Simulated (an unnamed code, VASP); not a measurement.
# WSe2 in VASP and in the unnamed code

The input INCAR:

```
SYSTEM = WSe2
  PREC = Accurate
  ENCUT = 520
  EDIFF = 1E-6
  ISMEAR = 0
  SIGMA = 0.05
  LREAL = .FALSE.
  LASPH = .TRUE.
  NELM = 60
  ALGO = Normal
  ISIF = 2
  LWAVE = .FALSE.
  LCHARG = .FALSE.
  GGA = PE
  IVDW = 12
  NBANDS = 20
```

File KPOINTS:

```
regular mesh
0
G
  9 9 4
  0 0 0
```

The input POSCAR:

```
WSe2
1.0
    3.3663704570      0.0000000000      0.0000000000
   -1.6831852285      2.6313938607      0.0000000000
    0.0000000000      0.0000000000      7.3327815212
W Se
1 2
Direct
    0.0000000000      0.0000000000      0.0000000000
    0.3333333333      0.6666666667      0.2405528385
    0.3333333333      0.6666666667      0.7594471615
```

Input for the unnamed code:

```yaml
crystal:
  lattice:
    - [3.366370457, 0.0, 0.0]
    - [-1.6831852285, 2.6313938607, 0.0]
    - [0.0, 0.0, 7.3327815212]
  atoms:
    - { symbol: W, position: [0.0, 0.0, 0.0] }
    - { symbol: Se, position: [0.3333333333, 0.6666666667, 0.2405528385] }
    - { symbol: Se, position: [0.3333333333, 0.6666666667, 0.7594471615] }
basis:
  ecutwfc: 420
kpoints:
  mp_grid: { grid: [9, 9, 4] }
hamiltonian:
  xc: pbe
  pseudopotentials: { kind: paw, paw: { folder: soft_1 } }
  dispersion: d3bj
scf:
  occupations: { method: gaussian, width: 0.05 }
output:
  forces: true
  stress: true
  eigenvalues: true
```

Change from the starting cell: strain +e along x and -e along y +0.0500, strain +e along z and -e/2 along x and y +0.0467.

Alike in both runs: task single point; functional PBE; dispersion D3(BJ); k mesh 9 × 9 × 4; occupations gaussian, width 0.05 eV; no spin polarisation.

|  | VASP | unnamed code |
| --- | --- | --- |
| version | VASP 6.6.1 | unnamed code |
| potentials or method | VASP PAW PBE potentials, release 64 (W_sv, Se) | scalar-relativistic, plane waves, PAW |
| plane-wave cutoff (eV) | 520 | 420 |
| valence electrons in the cell | 26 | 46 |

```csv
,VASP,unnamed code,unnamed code less VASP
gap on the k mesh at the Fermi level (eV),1.04,1.04,-0.001
least direct gap on the mesh (eV),1.46,1.46,0.000
pressure (GPa),0.8,0.5,-0.29
"traceless stress, the component that is largest in VASP (GPa)",12.82,12.84,+0.022
rms of the force components (eV/Å),0.427,0.440,+0.0132
```

Atom by atom the forces differ by 0.022 eV/Å (rms over components). VASP's potentials hold 26 valence electrons a cell and the unnamed code's 46, so a difference there can come from the potentials and not from the codes.

Neither program's run includes spin-orbit coupling.

Time and hardware:

|  | VASP | unnamed code |
| --- | --- | --- |
| wall time | not given | 23 s |
| run on | 1 core | 1 thread |
| processor | AMD EPYC 9R45 (Zen 5) | Arm Neoverse N1 |
| launch command | `mpirun -np 1 vasp_std > vasp.out` | `dft run input.yaml --threads 1 --pin off --max-ram 2048MiB --backend cpu --events-out ev --progress --plain --runs-dir out` |

Each run was timed once on a host shared with other jobs, which can slow it. A time includes anything else that the run computed. The unnamed code was a development build.
